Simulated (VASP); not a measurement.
# Zr (Cmce) in VASP: relaxation of cell and atoms with r2SCAN

Aim: the relaxation of cell and atoms of Zr with r2SCAN.

Everything below comes from runs of VASP 6.6.1. Logs are shortened: lines on timing, memory, paths and dates and some standing lists are left out, and cuts for length are marked.

## 1. The cell of the first run

The structure is orthorhombic, space group Cmce (No. 64). Conventional cell: a = 6.049 Å, b = 3.998 Å, c = 8.155 Å, α = 90.00°, β = 90.00°, γ = 90.00°. Zr (site symmetry m) has 3 Zr at 2.25 to 2.95 Å within 3.0 Å.

## 2. Relaxation of cell and atoms, r2SCAN

Contents of POSCAR:

```
Zr
1.0
    3.0246716138     -1.9990765525      0.0000000000
    3.0246716138      1.9990765525      0.0000000000
    0.0000000000      0.0000000000      8.1547314632
Zr
4
Direct
    0.8500000000      0.1500000000      0.1170000000
    0.6500000000      0.3500000000      0.6170000000
    0.1500000000      0.8500000000      0.8830000000
    0.3500000000      0.6500000000      0.3830000000
```

Contents of INCAR.step1:

```
  ALGO = Normal
  EDIFF = 1E-5
  EDIFFG = -0.005
  ENCUT = 550
  GGA = PE
  GGA_COMPAT = F
  IBRION = 2
  ISIF = 3
  ISMEAR = 0
  KPAR = 8
  LASPH = T
  LCHARG = F
  LREAL = F
  LWAVE = T
  NELM = 120
  NELMIN = 4
  NSW = 100
  PREC = Accurate
  SIGMA = 0.1
```

Contents of INCAR.step2:

```
  ALGO = Normal
  EDIFF = 1E-7
  EDIFFG = -0.04
  ENCUT = 550
  GGA_COMPAT = F
  IBRION = 2
  ISIF = 3
  ISMEAR = 0
  ISTART = 1
  KPAR = 8
  LASPH = T
  LCHARG = F
  LMIXTAU = T
  LREAL = F
  LWAVE = F
  METAGGA = R2SCAN
  NELM = 120
  NELMIN = 4
  NSW = 90
  PREC = Accurate
  SIGMA = 0.1
```

Contents of KPOINTS:

```
k-points
0
Gamma
  6 6 2
```

Potentials or basis: VASP PAW PBE potentials, release 64 (Zr_sv).

Launch:

```bash
cat potpaw_PBE.64/Zr_sv/POTCAR > POTCAR
cp INCAR.step1 INCAR
mpirun -np 8 vasp_std > vasp.out
cp INCAR.step2 INCAR
mpirun -np 8 vasp_std > vasp.out
```

OUTCAR:

```text
EDIFF = 1E-7
   EDIFFG = -0.04
   ENCUT = 550
   IBRION = 2
   ISIF = 3
   ISMEAR = 0
   ISTART = 1
   LASPH = T
   LREAL = F
   METAGGA = R2SCAN
   NELM = 120
   NELMIN = 4
   NSW = 90
   PREC = Accurate

 ion  position               nearest neighbor table
   1  0.850  0.150  0.117-   3 2.25   4 2.95   4 2.95   3 3.39   3 3.66   3 3.66   4 3.72   4 3.72

   2  0.650  0.350  0.617-   4 2.25   3 2.95   3 2.95   4 3.39   4 3.66   4 3.66   3 3.72   3 3.72

   3  0.150  0.850  0.883-   1 2.25   2 2.95   2 2.95   1 3.39   1 3.66   1 3.66   2 3.72   2 3.72

   4  0.350  0.650  0.383-   2 2.25   1 2.95   1 2.95   2 3.39   2 3.66   2 3.66   1 3.72   1 3.72

  LATTYP: Found a base centered orthorhombic cell.
 ALAT       =     3.9981531050
 B/A-ratio  =     1.5130344108
 C/A-ratio  =     2.0396246089

  Lattice vectors:

 A1 = (  -3.0246716138,  -1.9990765525,   0.0000000000)
 A2 = (   3.0246716138,  -1.9990765525,   0.0000000000)
 A3 = (   0.0000000000,   0.0000000000,   8.1547314632)

Analysis of symmetry for initial positions (statically):
=====================================================================
 Subroutine PRICEL returns:
 Original cell was already a primitive cell.

 Routine SETGRP: Setting up the symmetry group for a
 base centered orthorhombic supercell.

 Subroutine GETGRP returns: Found  8 space group operations
 (whereof  4 operations were pure point group operations)
 out of a pool of  8 trial point group operations.

The static configuration has the point symmetry C_2h.
 The point group associated with its full space group is D_2h.

Analysis of symmetry for dynamics (positions and initial velocities):
=====================================================================
 Subroutine PRICEL returns:
 Original cell was already a primitive cell.

 Routine SETGRP: Setting up the symmetry group for a
 base centered orthorhombic supercell.

 Subroutine GETGRP returns: Found  8 space group operations
 (whereof  4 operations were pure point group operations)
 out of a pool of  8 trial point group operations.

The dynamic configuration has the point symmetry C_2h.
 The point group associated with its full space group is D_2h.

 Subroutine INISYM returns: Found  8 space group operations
 (whereof  4 operations are pure point group operations),
 and found     1 'primitive' translations

----------------------------------------------------------------------------------------

                                     Primitive cell

  volume of cell :      98.6160

  direct lattice vectors                    reciprocal lattice vectors
     3.024671614 -1.999076553  0.000000000     0.165307202 -0.250115484  0.000000000
     3.024671614  1.999076553  0.000000000     0.165307202  0.250115484  0.000000000
     0.000000000  0.000000000  8.154731463     0.000000000  0.000000000  0.122628195

  length of vectors
     3.625595873  3.625595873  8.154731463     0.299806982  0.299806982  0.122628195

  position of ions in fractional coordinates (direct lattice)
     0.850000000  0.150000000  0.117000000
     0.650000000  0.350000000  0.617000000
     0.150000000  0.850000000  0.883000000
     0.350000000  0.650000000  0.383000000

  ion indices of the primitive-cell ions
   primitive index   ion index
                 1           1
                 2           2
                 3           3
                 4           4

----------------------------------------------------------------------------------------

 KPOINTS: k-points

Automatic generation of k-mesh.
 Grid dimensions read from file:
 generate k-points for:    6    6    2

 Generating k-lattice:

  Cartesian coordinates                     Fractional coordinates (reciprocal lattice)
     0.027551200 -0.041685914  0.000000000     0.166666667  0.000000000  0.000000000
     0.027551200  0.041685914  0.000000000     0.000000000  0.166666667  0.000000000
     0.000000000  0.000000000  0.061314097     0.000000000  0.000000000  0.500000000

  Length of vectors
     0.049967830  0.049967830  0.061314097

  Shift w.r.t. Gamma in fractional coordinates (k-lattice)
     0.000000000  0.000000000  0.000000000

 Subroutine IBZKPT returns following result:
 ===========================================

 Found     26 irreducible k-points:

 Following reciprocal coordinates:
            Coordinates               Weight
  0.000000  0.000000  0.000000      1.000000
  0.166667 -0.000000  0.000000      4.000000
  0.333333 -0.000000  0.000000      4.000000
  0.500000 -0.000000  0.000000      2.000000
  0.166667  0.166667  0.000000      2.000000
  0.333333  0.166667  0.000000      4.000000
[... 16 lines left out ...]
  0.333333  0.333333  0.500000      2.000000
  0.500000  0.333333  0.500000      4.000000
 [... further k-points ...]
   k-points           NKPTS =     26   k-points in BZ     NKDIM =     26   number of bands    NBANDS=     28
   number of dos      NEDOS =    301   number of ions     NIONS =      4
   total plane-waves  NPLWV =  50176
   dimension x,y,z NGX =    28 NGY =   28 NGZ =   64
   dimension x,y,z NGXF=    56 NGYF=   56 NGZF=  128
   ions per type =               4
   NGX,Y,Z   is equivalent  to a cutoff of  12.84, 12.84, 13.05 a.u.
   NGXF,Y,Z  is equivalent  to a cutoff of  25.68, 25.68, 26.09 a.u.
 SYSTEM =  unknown system
   PREC   = accura    normal or accurate (medium, high low for compatibility)
   ISTART =      1    job   : 0-new  1-cont  2-samecut
   ICHARG =      0    charge: 1-file 2-atom 10-const
   ISPIN  =      1    spin polarized calculation?
   LNONCOLLINEAR =      F non collinear calculations
   LSORBIT =      F    spin-orbit coupling
   LASPH  =      T    aspherical Exc in radial PAW
   ENCUT  =  550.0 eV  40.42 Ry    6.36 a.u.   6.93  6.93 15.59*2*pi/ulx,y,z
   NELM   =    120;   NELMIN=  4; NELMDL=  0     # of ELM steps
   EDIFF  = 0.1E-06   stopping-criterion for ELM
   LREAL  =      F    real-space projection
   EDIFFG = -.4E-01   stopping-criterion for IOM
   NSW    =     90    number of steps for IOM
   IBRION =      2    ionic relax: 0-MD 1-quasi-New 2-CG
   NFREE  =      1    steps in history (QN), initial steepest desc. (CG)
   ISIF   =      3    stress and relaxation
   ISYM   =      2    0-nonsym 1-usesym 2-fastsym
   POTIM  = 0.5000    time-step for ionic-motion
   TEBEG  =    0.0;   TEEND  =   0.0 temperature during run
   PSTRESS=    0.0 pullay stress
   NELECT =      48.0000    total number of electrons
   NUPDOWN=      -1.0000    fix difference up-down
   EMIN   =  10.00;   EMAX   =-10.00  energy-range for DOS
   EFERMI =   0.00;   METHOD = LEGACY
   ISMEAR =     0;   SIGMA  =   0.10  broadening in eV -4-tet -1-fermi 0-gaus
   EFERMI_NEDOS =   21; number of points for ismear=-14 and -15
   IALGO  =     38    algorithm
   IMIX   =      4    mixing-type and parameters
     AMIX     =   0.40;   BMIX     =  1.00
     AMIX_MAG =   1.60;   BMIX_MAG =  1.00
  volume/ion in A,a.u.               =      24.65       166.37
  Fermi-wavevector in a.u.,A,eV,Ry     =   1.287773  2.433539 22.563364  1.658360
  Thomas-Fermi vector in A             =   2.419767
   LORBIT       =      0    0 simple, 1 ext, 2 COOP (PROOUT), +10 PAW based schemes
   METAGGA = R2SCAN    functional components
   LHFCALC =     F    Hartree Fock is set to
   AEXX    =    0.0000 exact exchange contribution
   IVDW    =     0    specifies the selected vdW correction
   LEPSILON=     F    determine dielectric tensor
   LRPA    =     F    only Hartree local field effects (RPA)
 conjugate gradient relaxation of ions
 non-spin polarized calculation
 Gauss-broadening in eV      SIGMA  =   0.10
  energy-cutoff  :      550.00
  volume of cell :       98.62
 maximum number of plane-waves:      2916
   NGX = 13   NGY = 13   NGZ = 31

--------------------------------------- Ionic step        1  -------------------------------------------

 number of electron      47.9999999 magnetization

 Free energy of the ion-electron system (eV)
  ---------------------------------------------------
  ext. energy  EPLUGINS =         0.00000000
  ---------------------------------------------------
  free energy    TOTEN  =       -87.60253580 eV

  energy without entropy =      -87.57618774  energy(sigma->0) =      -87.58936177

------------------------ aborting loop because EDIFF is reached ----------------------------------------

  FORCE on cell =-STRESS in cart. coord.  units (eV):
  Direction    XX          YY          ZZ          XY          YZ          ZX
  --------------------------------------------------------------------------------------
  -------------------------------------------------------------------------------------
  Total       -9.7347324      1.3951917     11.8174159      0.0000000      0.0000000      0.0000000
  in kB     -158.1565869     22.6671613    191.9931736      0.0000000      0.0000000      0.0000000
  external PRESSURE =      18.8345827 kB  Pullay stress =       0.0000000 kB
[... 95 lines left out ...]
  FREE ENERGIE OF THE ION-ELECTRON SYSTEM (eV)
  ---------------------------------------------------
  free  energy   TOTEN  =       -90.0400158527 eV

  energy  without entropy=      -90.0098040614  energy(sigma->0) =      -90.02490996

[... ionic steps 4 to 33 ...]

--------------------------------------- Ionic step       34  -------------------------------------------

 number of electron      48.0000000 magnetization

------------------------ aborting loop because EDIFF is reached ----------------------------------------

  FORCE on cell =-STRESS in cart. coord.  units (eV):
  Direction    XX          YY          ZZ          XY          YZ          ZX
  --------------------------------------------------------------------------------------
  -------------------------------------------------------------------------------------
  Total       -0.0838812     -0.1499829      0.0086519      0.0000000      0.0000000      0.0000000
  in kB       -1.4400064     -2.5747890      0.1485288      0.0000000      0.0000000      0.0000000
  external PRESSURE =      -1.2887555 kB  Pullay stress =       0.0000000 kB
[... 61 lines left out ...]
  energy  without entropy=      -90.7612783480  energy(sigma->0) =      -90.77578181

--------------------------------------- Ionic step       36  -------------------------------------------

 number of electron      48.0000000 magnetization

 Free energy of the ion-electron system (eV)
  ---------------------------------------------------
  ext. energy  EPLUGINS =         0.00000000
  ---------------------------------------------------
  free energy    TOTEN  =       -90.79072151 eV

  energy without entropy =      -90.76161605  energy(sigma->0) =      -90.77616878

 E-fermi :   8.8961     XC(G=0): -11.9651

 val. band max:        8.8562550243   @ k =   0.3333  -0.0000   0.5000
 cond. band min:       8.9423228929   @ k =   0.5000  -0.0000   0.5000
 fundamental gap:      0.0860678686
 Fermi energy:         8.8961134835

 k-point     1 :       0.0000    0.0000    0.0000
  band No.  band energies     occupation
      1     -41.4941      2.00000
      2     -41.3922      2.00000
      3     -41.3915      2.00000
      4     -41.2885      2.00000
      5     -19.2358      2.00000
      6     -18.7928      2.00000
[... 733 lines left out ...]
     27       9.7531      0.00000
     28       9.7531      0.00000

 [... further k-points ...]

------------------------ aborting loop because EDIFF is reached ----------------------------------------

  FORCE on cell =-STRESS in cart. coord.  units (eV):
  Direction    XX          YY          ZZ          XY          YZ          ZX
  --------------------------------------------------------------------------------------
  -------------------------------------------------------------------------------------
  Total        0.0774325     -0.0627810      0.0369094      0.0000000      0.0000000      0.0000000
  in kB        1.3317827     -1.0797876      0.6348144      0.0000000      0.0000000      0.0000000
  external PRESSURE =       0.2956032 kB  Pullay stress =       0.0000000 kB
[... 19 lines left out ...]
  FREE ENERGIE OF THE ION-ELECTRON SYSTEM (eV)
  ---------------------------------------------------
  free  energy   TOTEN  =       -90.7907215115 eV

  energy  without entropy=      -90.7616160454  energy(sigma->0) =      -90.77616878

 reached required accuracy - stopping structural energy minimisation
```

Run time: 19 min. Hardware: 8 MPI ranks of Intel Xeon Platinum 8559C (Emerald Rapids), shared host; peak memory 0.29 GiB.

Results:

```
Free energy                           : -90.7907 eV
Relaxed volume                        : 23.29 Å³/atom
Relaxed cell                          : a = 3.215 Å, b = 3.215 Å, c = 9.010 Å, α = 90.00°, β = 90.00°, γ = 90.22°
Space group after relaxing (to 0.1 Å) : Fm-3m (No. 225)
Energy gained by relaxing             : 797.0 meV/atom
Ionic steps                           : 36
Pressure after relaxing               : 0.0 GPa
Largest force after relaxing          : 0.021 eV/Å
Band gap on the k mesh                : zero (bands 24 and 25 overlap by 1.50 eV)
```

Forces on the atoms (eV/Å):
```
Zr   0.000  0.019  0.009
Zr   0.000 -0.019  0.009
Zr   0.000 -0.019 -0.009
Zr   0.000  0.019 -0.009
```

Stress tensor (GPa, compression positive):
```
 0.13  0.00  0.00
 0.00 -0.11  0.00
 0.00  0.00  0.06
```

Step by step:
```
step  energy change (eV)  largest force (eV/Å)  pressure (GPa)  volume (Å³)
   1              0.0000                3.9867            1.88        98.62
   2             -2.3882                0.3776           -6.35       101.12
   3             -2.4375                0.3399           -6.18       101.18
   4             -2.5322                0.3116           -5.82       101.22
   5             -2.7322                0.2959           -3.91       101.00
   6             -2.5932                1.2669            2.80        99.31
   7             -2.7843                0.5018           -2.29       100.71
   8             -2.7884                0.5422           -1.98       100.64
   9             -2.8855                0.5270            1.58        95.53
  10             -2.8870                0.5301            2.17        94.76
  11             -2.9488                0.1372           -0.22        95.71
  12             -2.9522                0.1057           -0.88        95.99
  13             -2.9869                0.1202           -0.20        94.78
  14             -3.0187                0.1190            2.46        90.99
  15             -3.0231                0.1104            1.89        91.76
  16             -3.0390                0.0854            0.50        92.79
  17             -3.0452                0.0960           -0.29        93.49
  18             -3.0601                0.1603           -1.45        94.84
  19             -3.0196                0.0413           -3.74        97.39
  20             -3.0633                0.1438           -1.79        95.25
  21             -3.0723                0.0991           -1.85        95.33
  22             -3.0740                0.0752           -1.88        95.36
  23             -3.0836                0.0752           -1.27        94.68
  24             -3.0954                0.0749            0.60        92.73
  25             -3.0999                0.0751            0.58        92.78
  26             -3.1137                0.0838            0.52        92.91
  27             -3.1403                0.1166            0.36        93.15
  28             -3.1595                0.2451            0.00        93.45
  29             -3.1687                0.1840           -0.26        93.62
  30             -3.1702                0.1519           -0.35        93.69
  31             -3.1797                0.0976            0.33        92.90
  32             -3.1813                0.0982            0.80        92.39
  33             -3.1863                0.0897            0.05        93.14
  34             -3.1865                0.0894           -0.13        93.33
  35             -3.1877                0.0458           -0.05        93.24
  36             -3.1882                0.0212            0.03        93.15
```

Final structure:
```xyz
4
Lattice="2.2693 -2.2780 0.0000 2.2693 2.2780 0.0000 0.0000 0.0000 9.0097" Properties=species:S:1:pos:R:3 pbc="T T T"
Zr    2.2693   -1.1457    1.1256
Zr    2.2694   -1.1323    5.6305
Zr    2.2693    1.1457    7.8841
Zr    2.2694    1.1323    3.3792
```

Caveat: the k points lie up to 0.35 Å⁻¹ apart in the final cell, too coarse for converged energies and pressures of a metal; the PAW data sets were made with another functional, which shifts forces and pressure a little.

The gap in the log of VASP goes by the Fermi energy; the results here count the filled bands.